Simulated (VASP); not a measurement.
# Ni (Pm-3m) in VASP: notebook

The runs below take Ni through single point, with PBE.

Program: VASP 6.6.1. These are calculated values, not measurements. Logs are shortened: lines on timing, memory, paths and dates and some standing lists are left out, and cuts for length are marked.

### Step 1. The cell of the first run

Symmetry: Pm-3m, No. 221, cubic system. Conventional cell: a = 2.357 Å, b = 2.357 Å, c = 2.357 Å, α = 90.00°, β = 90.00°, γ = 90.00°. Ni (site symmetry m-3m) has 6 Ni at 2.36 Å within 3.1 Å.

### Step 2. Single point, PBE (volume scaled by 1.04)

The input, INCAR:

```
  PREC = Accurate
  ENCUT = 600
  EDIFF = 1E-6
  ISMEAR = -1
  SIGMA = 0.1
  LREAL = False
  LASPH = True
  NELM = 120
  ALGO = Normal
  ISIF = 2
  LWAVE = False
  LCHARG = False
  GGA = PE
  NBANDS = 11
  GGA_COMPAT = False
```

The input, KPOINTS:

```
Automatic mesh
0
Gamma
  15 15 15
```

The input, POSCAR:

```
Ni
1.0
    2.3571386579      0.0000000000      0.0000000000
    0.0000000000      2.3571386579      0.0000000000
    0.0000000000      0.0000000000      2.3571386579
Ni
1
Direct
    0.0000000000      0.0000000000      0.0000000000
```

Potentials or basis: VASP PAW PBE potentials, release 64 (Ni).

The run is started by

```console
$ cat potpaw_PBE.64/Ni/POTCAR > POTCAR
$ mpirun -np 1 vasp_std > vasp.out
```

OUTCAR:

```text
PREC = Accurate
   ENCUT = 600
   EDIFF = 1E-6
   ISMEAR = -1
   LREAL = False
   LASPH = True
   NELM = 120
   ISIF = 2
   GGA = PE

 ion  position               nearest neighbor table
   1  0.000  0.000  0.000-

  LATTYP: Found a simple cubic cell.
 ALAT       =     2.3571386579

  Lattice vectors:

 A1 = (   2.3571386579,   0.0000000000,   0.0000000000)
 A2 = (   0.0000000000,   2.3571386579,   0.0000000000)
 A3 = (   0.0000000000,   0.0000000000,   2.3571386579)

Analysis of symmetry for initial positions (statically):
=====================================================================
 Subroutine PRICEL returns:
 Original cell was already a primitive cell.

 Routine SETGRP: Setting up the symmetry group for a
 simple cubic supercell.

 Subroutine GETGRP returns: Found 48 space group operations
 (whereof 48 operations were pure point group operations)
 out of a pool of 48 trial point group operations.

The static configuration has the point symmetry O_h .

Analysis of symmetry for dynamics (positions and initial velocities):
=====================================================================
 Subroutine PRICEL returns:
 Original cell was already a primitive cell.

 Routine SETGRP: Setting up the symmetry group for a
 simple cubic supercell.

 Subroutine GETGRP returns: Found 48 space group operations
 (whereof 48 operations were pure point group operations)
 out of a pool of 48 trial point group operations.

The dynamic configuration has the point symmetry O_h .

 Subroutine INISYM returns: Found 48 space group operations
 (whereof 48 operations are pure point group operations),
 and found     1 'primitive' translations

----------------------------------------------------------------------------------------

                                     Primitive cell

  volume of cell :      13.0965

  direct lattice vectors                    reciprocal lattice vectors
     2.357138658  0.000000000  0.000000000     0.424243180  0.000000000  0.000000000
     0.000000000  2.357138658  0.000000000     0.000000000  0.424243180  0.000000000
     0.000000000  0.000000000  2.357138658     0.000000000  0.000000000  0.424243180

  length of vectors
     2.357138658  2.357138658  2.357138658     0.424243180  0.424243180  0.424243180

  position of ions in fractional coordinates (direct lattice)
     0.000000000  0.000000000  0.000000000

  ion indices of the primitive-cell ions
   primitive index   ion index
                 1           1

----------------------------------------------------------------------------------------

 KPOINTS: Automatic mesh

Automatic generation of k-mesh.
 Grid dimensions read from file:
 generate k-points for:   15   15   15

 Generating k-lattice:

  Cartesian coordinates                     Fractional coordinates (reciprocal lattice)
     0.028282879  0.000000000  0.000000000     0.066666667  0.000000000  0.000000000
     0.000000000  0.028282879  0.000000000     0.000000000  0.066666667  0.000000000
     0.000000000  0.000000000  0.028282879     0.000000000  0.000000000  0.066666667

  Length of vectors
     0.028282879  0.028282879  0.028282879

  Shift w.r.t. Gamma in fractional coordinates (k-lattice)
     0.000000000  0.000000000  0.000000000

 Subroutine IBZKPT returns following result:
 ===========================================

 Found    120 irreducible k-points:

 Following reciprocal coordinates:
            Coordinates               Weight
  0.000000  0.000000  0.000000      1.000000
  0.066667  0.000000  0.000000      6.000000
  0.133333  0.000000  0.000000      6.000000
  0.200000  0.000000  0.000000      6.000000
  0.266667  0.000000  0.000000      6.000000
  0.333333  0.000000  0.000000      6.000000
[... 16 lines left out ...]
  0.266667  0.200000  0.000000     24.000000
  0.333333  0.200000  0.000000     24.000000
 [... further k-points ...]
   k-points           NKPTS =    120   k-points in BZ     NKDIM =    120   number of bands    NBANDS=     11
   number of dos      NEDOS =    301   number of ions     NIONS =      1
   total plane-waves  NPLWV =   8000
   dimension x,y,z NGX =    20 NGY =   20 NGZ =   20
   dimension x,y,z NGXF=    40 NGYF=   40 NGZF=   40
   ions per type =               1
   NGX,Y,Z   is equivalent  to a cutoff of  14.11, 14.11, 14.11 a.u.
   NGXF,Y,Z  is equivalent  to a cutoff of  28.21, 28.21, 28.21 a.u.
 SYSTEM =  unknown system
   PREC   = accura    normal or accurate (medium, high low for compatibility)
   ISTART =      0    job   : 0-new  1-cont  2-samecut
   ICHARG =      2    charge: 1-file 2-atom 10-const
   ISPIN  =      1    spin polarized calculation?
   LNONCOLLINEAR =      F non collinear calculations
   LSORBIT =      F    spin-orbit coupling
   LASPH  =      T    aspherical Exc in radial PAW
   ENCUT  =  600.0 eV  44.10 Ry    6.64 a.u.   4.71  4.71  4.71*2*pi/ulx,y,z
   NELM   =    120;   NELMIN=  2; NELMDL= -5     # of ELM steps
   EDIFF  = 0.1E-05   stopping-criterion for ELM
   LREAL  =      F    real-space projection
   EDIFFG = 0.1E-04   stopping-criterion for IOM
   NSW    =      0    number of steps for IOM
   IBRION =     -1    ionic relax: 0-MD 1-quasi-New 2-CG
   NFREE  =      0    steps in history (QN), initial steepest desc. (CG)
   ISIF   =      2    stress and relaxation
   ISYM   =      2    0-nonsym 1-usesym 2-fastsym
   POTIM  = 0.5000    time-step for ionic-motion
   TEBEG  =    0.0;   TEEND  =   0.0 temperature during run
   PSTRESS=    0.0 pullay stress
   NELECT =      10.0000    total number of electrons
   NUPDOWN=      -1.0000    fix difference up-down
   EMIN   =  10.00;   EMAX   =-10.00  energy-range for DOS
   EFERMI =   0.00;   METHOD = LEGACY
   ISMEAR =    -1;   SIGMA  =   0.10  broadening in eV -4-tet -1-fermi 0-gaus
   EFERMI_NEDOS =   21; number of points for ismear=-14 and -15
   IALGO  =     38    algorithm
   IMIX   =      4    mixing-type and parameters
     AMIX     =   0.40;   BMIX     =  1.00
     AMIX_MAG =   1.60;   BMIX_MAG =  1.00
  volume/ion in A,a.u.               =      13.10        88.38
  Fermi-wavevector in a.u.,A,eV,Ry     =   1.496315  2.827625 30.462881  2.238959
  Thomas-Fermi vector in A             =   2.608347
   LORBIT       =      0    0 simple, 1 ext, 2 COOP (PROOUT), +10 PAW based schemes
   GGA     = PE    functional components
   LHFCALC =     F    Hartree Fock is set to
   AEXX    =    0.0000 exact exchange contribution
   IVDW    =     0    specifies the selected vdW correction
   LEPSILON=     F    determine dielectric tensor
   LRPA    =     F    only Hartree local field effects (RPA)
 non-spin polarized calculation
  energy-cutoff  :      600.00
  volume of cell :       13.10
 maximum number of plane-waves:       461
 NGX is ok and might be reduce to    20
   NGX =  9   NGY =  9   NGZ =  9

 number of electron      10.0000000 magnetization

 number of electron       9.9999993 magnetization

 Free energy of the ion-electron system (eV)
  ---------------------------------------------------
  ext. energy  EPLUGINS =         0.00000000
  ---------------------------------------------------
  free energy    TOTEN  =        -4.78929337 eV

  energy without entropy =       -4.70929845  energy(sigma->0) =       -4.74929591

 E-fermi :   6.9143     XC(G=0): -12.0961

 val. band max:        6.9126316689   @ k =   0.4000   0.4000   0.0667
 cond. band min:       6.9145502495   @ k =   0.2667   0.0667   0.0667
 fundamental gap:      0.0019185806
 Fermi energy:         6.9143069491

 k-point     1 :       0.0000    0.0000    0.0000
  band No.  band energies     occupation
      1      -0.7389      2.00000
      2       3.8107      2.00000
      3       3.8107      2.00000
      4       6.9529      0.80928
      5       6.9529      0.80928
      6       6.9529      0.80928
      7      25.9836      0.00000
      8      25.9836      0.00000
      9      25.9836      0.00000
     10      29.7046      0.00000
     11      29.7046      0.00000

 k-point     2 :       0.0667    0.0000    0.0000
  band No.  band energies     occupation
      1      -0.6111      2.00000
      2       3.8279      2.00000
      3       3.8657      2.00000
      4       6.9065      1.03908
      5       6.9065      1.03908
      6       6.9567      0.79132
      7      24.2841      0.00000
      8      26.1559      0.00000
      9      26.1559      0.00000
     10      29.7391      0.00000
     11      30.8980      0.00000

 k-point     3 :       0.1333    0.0000    0.0000
  band No.  band energies     occupation
      1      -0.2344      2.00000
      2       3.8767      2.00000
      3       4.0258      2.00000
      4       6.7773      1.59487
      5       6.7773      1.59487
      6       6.9672      0.74155
      7      21.5456      0.00000
      8      26.6629      0.00000
      9      26.6629      0.00000
     10      29.8429      0.00000
     11      31.8427      0.00000

 k-point     4 :       0.2000    0.0000    0.0000
  band No.  band energies     occupation
      1       0.3692      2.00000
      2       3.9493      2.00000
      3       4.2779      2.00000
      4       6.5923      1.92318
      5       6.5923      1.92318
      6       6.9827      0.67060
      7      18.8129      0.00000
      8      27.4777      0.00000
      9      27.4777      0.00000
     10      30.0167      0.00000
     11      32.2444      0.00000

 k-point     5 :       0.2667    0.0000    0.0000
  band No.  band energies     occupation
      1       1.1544      2.00000
      2       4.0338      2.00000
      3       4.6070      2.00000
      4       6.3871      1.98979
      5       6.3871      1.98979
      6       7.0006      0.59341
      7      16.2547      0.00000
      8      28.5628      0.00000
      9      28.5628      0.00000
     10      30.2571      0.00000
     11      32.5228      0.00000
[... 211 lines left out ...]
 k-point    21 :       0.4667    0.1333    0.0000
  band No.  band energies     occupation
      1       3.6638      2.00000
      2       4.4508      2.00000
      3       4.8393      2.00000
      4       6.0088      1.99977
      5       6.8856      1.14269
      6       7.4001      0.01542
      7      10.8930      0.00000
      8      27.2719      0.00000
      9      29.2329      0.00000
     10      32.5244      0.00000
     11      33.4755      0.00000

 k-point    22 :       0.2000    0.2000    0.0000
  band No.  band energies     occupation
      1       1.4096      2.00000
      2       4.2235      2.00000
      3       4.6343      2.00000
      4       6.2579      1.99718
      5       6.5978      1.91899
      6       6.6781      1.82776
      7      19.1332      0.00000
      8      20.8239      0.00000
      9      28.9340      0.00000
     10      31.5449      0.00000
     11      35.0855      0.00000

 k-point    23 :       0.2667    0.2000    0.0000
  band No.  band energies     occupation
      1       2.1112      2.00000
      2       4.3189      2.00000
      3       4.9226      2.00000
      4       6.1816      1.99869
      5       6.4336      1.98379
      6       6.6726      1.83629
      7      17.0877      0.00000
      8      21.1251      0.00000
      9      29.9971      0.00000
     10      31.9307      0.00000
     11      32.7160      0.00000

 k-point    24 :       0.3333    0.2000    0.0000
  band No.  band energies     occupation
      1       2.8490      2.00000
      2       4.3869      2.00000
      3       5.0825      2.00000
      4       6.2554      1.99725
      5       6.4498      1.98097
      6       6.6942      1.80064
      7      14.7811      0.00000
      8      22.1049      0.00000
      9      30.4631      0.00000
     10      31.2923      0.00000
     11      32.3746      0.00000

 [... further k-points ...]
[... 5 lines left out ...]
  --------------------------------------------------------------------------------------
  -------------------------------------------------------------------------------------
  Total       -0.4305854     -0.4305854     -0.4305854      0.0000000      0.0000000      0.0000000
  in kB      -52.6762093    -52.6762093    -52.6762093      0.0000000      0.0000000      0.0000000
  external PRESSURE =     -52.6762093 kB  Pullay stress =       0.0000000 kB

 VOLUME and BASIS-vectors are now :
 -----------------------------------------------------------------------------
  energy-cutoff  :      600.00
  volume of cell :       13.10
      direct lattice vectors                 reciprocal lattice vectors
     2.357138658  0.000000000  0.000000000     0.424243180  0.000000000  0.000000000
     0.000000000  2.357138658  0.000000000     0.000000000  0.424243180  0.000000000
     0.000000000  0.000000000  2.357138658     0.000000000  0.000000000  0.424243180

 POSITION                                       TOTAL-FORCE (eV/Angst)
 -----------------------------------------------------------------------------------
      0.00000      0.00000      0.00000         0.000000      0.000000      0.000000
 -----------------------------------------------------------------------------------
    total drift:                                0.000000      0.000000      0.000000

  FREE ENERGIE OF THE ION-ELECTRON SYSTEM (eV)
  ---------------------------------------------------
  free  energy   TOTEN  =        -4.7892933727 eV

  energy  without entropy=       -4.7092984520  energy(sigma->0) =       -4.74929591
```

It took 12 s on 1 thread of Intel Xeon Platinum 8259CL at 2.50GHz (Skylake/Cascade Lake), shared host; peak memory 0.13 GiB.

Results:

| Item | Value |
| --- | --- |
| Free energy | -4.7893 eV |
| Pressure | -5.3 GPa |
| Band gap on the k mesh | zero (band 5 reaches 7.61 eV, above the bottom of band 6 at 6.52 eV) |

Caveat: the run has no spin polarisation.

### Step 3. Single point, PBE (volume scaled by 1.08)

The input, INCAR:

```
PREC = Accurate
ENCUT = 600
EDIFF = 1E-6
ISMEAR = -1
SIGMA = 0.1
LREAL = F
LASPH = T
NELM = 120
ALGO = Normal
ISIF = 2
LWAVE = F
LCHARG = F
GGA = PE
NBANDS = 11
GGA_COMPAT = F
```

The input, KPOINTS:

```
regular mesh
0
Gamma
  15 15 15
```

The input, POSCAR:

```
Ni
1.0
    2.3869790239      0.0000000000      0.0000000000
    0.0000000000      2.3869790239      0.0000000000
    0.0000000000      0.0000000000      2.3869790239
Ni
1
Direct
    0.0000000000      0.0000000000      0.0000000000
```

Potentials or basis: VASP PAW PBE potentials, release 64 (Ni).

The run is started by

```console
$ cat potpaw_PBE.64/Ni/POTCAR > POTCAR
$ mpirun -np 1 vasp_std > vasp.out
```

Wall time 13 s (1 thread of Intel Xeon Platinum 8259CL at 2.50GHz (Skylake/Cascade Lake), shared host); peak memory 0.13 GiB.

The run converged. Its results:

```yaml
Free_energy: -4.7662 eV
Pressure: -9.3 GPa
Band_gap_on_the_k_mesh: zero (band 5 reaches 7.12 eV, above the bottom of band 6 at 6.09 eV)
```

Levels at points of the mesh, in eV from the Fermi level:
```
           k point  band 1  band 2  band 3  band 4  band 5  band 6  band 7  band 8  band 9  band 10
(0.00, 0.00, 0.00)   -7.42   -2.95   -2.95    0.03    0.03    0.03   18.63   18.63   18.63    22.27
```

Caveat: the run has no spin polarisation.
